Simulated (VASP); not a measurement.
# Cu in VASP: single point with LDA

Aim: the single point of Cu with LDA.

Program: VASP 6.6.1. These are calculated values, not measurements. Logs are shortened: lines on timing, memory, paths and dates and some standing lists are left out, and cuts for length are marked.

### 1 The cell of the first run

The cell holds a slab with vacuum, 3 atoms: a = 2.487 Å, b = 2.487 Å, c = 20.062 Å, α = 90.00°, β = 90.00°, γ = 120.00°.

### 2 Single point, LDA

The input, POSCAR:

```
Cu
1.0
    2.4873748555      0.0000000000      0.0000000000
   -1.2436874278      2.1541298136      0.0000000000
    0.0000000000      0.0000000000     20.0619000000
Cu
3
Direct
    0.1666666665      0.3333333335      0.3987666640
    0.5000000005      0.9999999995      0.4999999997
    0.8333333335      0.6666666665      0.6012333360
```

The input, INCAR.step1:

```
SYSTEM = Cu
PREC = Accurate
ENCUT = 520
EDIFF = 1E-6
ISMEAR = -1
SIGMA = 0.05
LREAL = .FALSE.
LASPH = .TRUE.
NELM = 60
ALGO = Normal
ISIF = 2
LWAVE = .FALSE.
LCHARG = .TRUE.
LMAXMIX = 4
LDIPOL = .TRUE.
IDIPOL = 3
DIPOL = 0.5 0.5 0.500
NBANDS = 24
```

The input, KPOINTS.step1:

```
regular mesh
0
G
  17 17 1
  0 0 0
```

The input, INCAR.step2:

```
SYSTEM = Cu
PREC = Accurate
ENCUT = 520
EDIFF = 1E-6
ISMEAR = -5
SIGMA = 0.05
LREAL = .FALSE.
LASPH = .TRUE.
NELM = 60
ALGO = Normal
ISIF = 2
LWAVE = .FALSE.
LCHARG = .FALSE.
LMAXMIX = 4
LDIPOL = .TRUE.
IDIPOL = 3
DIPOL = 0.5 0.5 0.500
LORBIT = 11
NBANDS = 24
NEDOS = 2001
ICHARG = 11
```

The input, KPOINTS.step2:

```
regular mesh
0
G
  26 26 1
  0 0 0
```

Potentials or basis: VASP PAW LDA potentials, release 64 (Cu).

On the command line:

```bash
> cat potpaw_LDA.64/Cu/POTCAR > POTCAR
> cp INCAR.step1 INCAR
> cp KPOINTS.step1 KPOINTS
> mpirun -np 1 vasp_std > vasp.out
> cp INCAR.step2 INCAR
> cp KPOINTS.step2 KPOINTS
> mpirun -np 1 vasp_std > vasp.out
```

OUTCAR:

```text
SYSTEM = Cu
   PREC = Accurate
   ENCUT = 520
   EDIFF = 1E-6
   ISMEAR = -5
   LREAL = .FALSE.
   LASPH = .TRUE.
   NELM = 60
   ISIF = 2
   LORBIT = 11
   ICHARG = 11

 ion  position               nearest neighbor table
   1  0.167  0.333  0.399-   2 2.49   2 2.49   2 2.49
   2  0.500  1.000  0.500-   1 2.49   1 2.49   1 2.49   3 2.49   3 2.49   3 2.49
   3  0.833  0.667  0.601-   2 2.49   2 2.49   2 2.49

  LATTYP: Found a hexagonal cell.
 ALAT       =     2.4873748555
 C/A-ratio  =     8.0654911967

  Lattice vectors:

 A1 = (   2.4873748555,   0.0000000000,   0.0000000000)
 A2 = (  -1.2436874278,   2.1541298136,   0.0000000000)
 A3 = (   0.0000000000,   0.0000000000,  20.0619000000)

Analysis of symmetry for initial positions (statically):
=====================================================================
 Subroutine PRICEL returns:
 Original cell was already a primitive cell.

 Routine SETGRP: Setting up the symmetry group for a
 hexagonal supercell.

 Subroutine GETGRP returns: Found 12 space group operations
 (whereof  4 operations were pure point group operations)
 out of a pool of 24 trial point group operations.

The static configuration has the point symmetry C_2h.
 The point group associated with its full space group is D_3d.

Analysis of symmetry for dynamics (positions and initial velocities):
=====================================================================
 Subroutine PRICEL returns:
 Original cell was already a primitive cell.

 Routine SETGRP: Setting up the symmetry group for a
 hexagonal supercell.

 Subroutine GETGRP returns: Found 12 space group operations
 (whereof  4 operations were pure point group operations)
 out of a pool of 24 trial point group operations.

The dynamic configuration has the point symmetry C_2h.
 The point group associated with its full space group is D_3d.

 Subroutine INISYM returns: Found 12 space group operations
 (whereof  4 operations are pure point group operations),
 and found     1 'primitive' translations

----------------------------------------------------------------------------------------

                                     Primitive cell

  volume of cell :     107.4942

  direct lattice vectors                    reciprocal lattice vectors
     2.487374856  0.000000000  0.000000000     0.402030276  0.232112288  0.000000000
    -1.243687428  2.154129814  0.000000000     0.000000000  0.464224576  0.000000000
     0.000000000  0.000000000 20.061900000     0.000000000  0.000000000  0.049845727
[... 100 lines left out ...]
   NUPDOWN=      -1.0000    fix difference up-down
   EMIN   =  10.00;   EMAX   =-10.00  energy-range for DOS
   EFERMI =   0.00;   METHOD = LEGACY
   ISMEAR =    -5;   SIGMA  =   0.05  broadening in eV -4-tet -1-fermi 0-gaus
   EFERMI_NEDOS =   21; number of points for ismear=-14 and -15
   IALGO  =     38    algorithm
   IMIX   =      4    mixing-type and parameters
     AMIX     =   0.40;   BMIX     =  1.00
     AMIX_MAG =   1.60;   BMIX_MAG =  1.00
  volume/ion in A,a.u.               =      35.83       241.80
  Fermi-wavevector in a.u.,A,eV,Ry     =   1.104378  2.086972 16.594357  1.219651
  Thomas-Fermi vector in A             =   2.240850
   LORBIT       =     11    0 simple, 1 ext, 2 COOP (PROOUT), +10 PAW based schemes
   GGA     = CA    functional components
   LHFCALC =     F    Hartree Fock is set to
   AEXX    =    0.0000 exact exchange contribution
   IVDW    =     0    specifies the selected vdW correction
   LEPSILON=     F    determine dielectric tensor
   LRPA    =     F    only Hartree local field effects (RPA)
 non-spin polarized calculation
 Fermi weights with tetrahedron method with Bloechl corrections
  energy-cutoff  :      520.00
  volume of cell :      107.49
 maximum number of plane-waves:      2928

 number of electron      32.9999950 magnetization

 dipolmoment           0.000000      0.000000     -0.000000 electrons x Angstroem

 Free energy of the ion-electron system (eV)
  ---------------------------------------------------
  ext. energy  EPLUGINS =         0.00000000
  ---------------------------------------------------
  free energy    TOTEN  =       -12.93620361 eV

  energy without entropy =      -12.93620361  energy(sigma->0) =      -12.93620361

 E-fermi :  -0.9515     XC(G=0):  -5.0960

 val. band max:       -0.9506572453   @ k =   0.4615   0.0385   0.0000
 cond. band min:      -0.9413335933   @ k =   0.4231   0.0769   0.0000
 fundamental gap:      0.0093236520
 Fermi energy:        -0.9514521135

 k-point     1 :       0.0000    0.0000    0.0000
  band No.  band energies     occupation
      1     -10.1156      2.00000
      2      -8.0318      2.00000
      3      -6.5657      2.00000
      4      -4.2358      2.00000
      5      -4.1768      2.00000
      6      -4.1768      2.00000
[... 637 lines left out ...]
     23       9.1452      0.00000
     24       9.4908      0.00000

 [... further k-points ...]

------------------------ aborting loop because EDIFF is reached ----------------------------------------

 vacuum level on the upper side and lower side of the slab       (xc-potential included)        -0.097        -0.097

  FORCE on cell =-STRESS in cart. coord.  units (eV):
  Direction    XX          YY          ZZ          XY          YZ          ZX
  --------------------------------------------------------------------------------------
  -------------------------------------------------------------------------------------
  Total       -2.3242291     -2.3242291     -1.5725829      0.0000000     -0.0000000     -0.0000000
  in kB      -34.6421112    -34.6421112    -23.4389932      0.0000000     -0.0000000     -0.0000000
  external PRESSURE =     -30.9077385 kB  Pullay stress =       0.0000000 kB

 VOLUME and BASIS-vectors are now :
 -----------------------------------------------------------------------------
  energy-cutoff  :      520.00
  volume of cell :      107.49
      direct lattice vectors                 reciprocal lattice vectors
     2.487374856  0.000000000  0.000000000     0.402030276  0.232112288  0.000000000
    -1.243687428  2.154129814  0.000000000     0.000000000  0.464224576  0.000000000
     0.000000000  0.000000000 20.061900000     0.000000000  0.000000000  0.049845727

 POSITION                                       TOTAL-FORCE (eV/Angst)
 -----------------------------------------------------------------------------------
     -0.00000      0.71804      8.00002         0.000000     -0.000000      0.107710
      0.00000      2.15413     10.03095         0.000000      0.000000      0.000000
      1.24369      1.43609     12.06188        -0.000000      0.000000     -0.107710
 -----------------------------------------------------------------------------------
    total drift:                                0.000005     -0.000003     -0.000022

  FREE ENERGIE OF THE ION-ELECTRON SYSTEM (eV)
  ---------------------------------------------------
  free  energy   TOTEN  =       -12.9362036050 eV

  energy  without entropy=      -12.9362036050  energy(sigma->0) =      -12.93620361

 vacuum level on the upper side and lower side of the slab         4.055         4.055

 total charge

# of ion       s       p       d       tot
------------------------------------------
    1        0.479   0.341   9.190  10.010
    2        0.473   0.431   9.198  10.101
    3        0.479   0.341   9.190  10.010
--------------------------------------------------
tot          1.431   1.112  27.578  30.122
```

OSZICAR.step1:

```text
N       E                     dE             d eps       ncg     rms          rms(c)
DAV:   1     0.257363666257E+03    0.25736E+03   -0.13984E+04  1584   0.162E+03
DAV:   2     0.171464850639E+01   -0.25565E+03   -0.24274E+03  1592   0.320E+02
DAV:   3    -0.152529613390E+02   -0.16968E+02   -0.16311E+02  1872   0.132E+02
[... 14 lines left out ...]
DAV:  18    -0.129594065612E+02   -0.36854E-05   -0.22159E-06  1304   0.212E-02    0.121E-03
DAV:  19    -0.129594152587E+02   -0.86975E-05   -0.42630E-07  1280   0.696E-03    0.530E-04
DAV:  20    -0.129594206408E+02   -0.53821E-05   -0.32984E-07  1224   0.657E-03    0.383E-04
DAV:  21    -0.129594221873E+02   -0.15464E-05   -0.10663E-07  1192   0.372E-03    0.286E-04
DAV:  22    -0.129594225030E+02   -0.31569E-06   -0.25668E-08  1208   0.291E-03
   1 F= -.12959423E+02 E0= -.12956348E+02  d E =-.614894E-02
```

It took 3.7 min on 1 thread of Intel Xeon Platinum 8259CL at 2.50GHz (Skylake/Cascade Lake), shared host; peak memory 0.25 GiB.

Results:

- Valence electrons inside the program's atomic spheres: Cu 10.01, 10.10 (each value once)

Levels at points of the mesh, in eV from the Fermi level:
```
           k point  band 13  band 14  band 15  band 16  band 17  band 18  band 19  band 20  band 21  band 22
(0.00, 0.00, 0.00)    -2.26    -1.92    -1.92    -1.68    -1.68    -1.67    -0.25     4.49     5.04     5.57
(0.50, 0.00, 0.00)    -1.66    -1.41    -1.40    -0.01     1.24     1.63     4.92     6.04     6.86     9.47
```
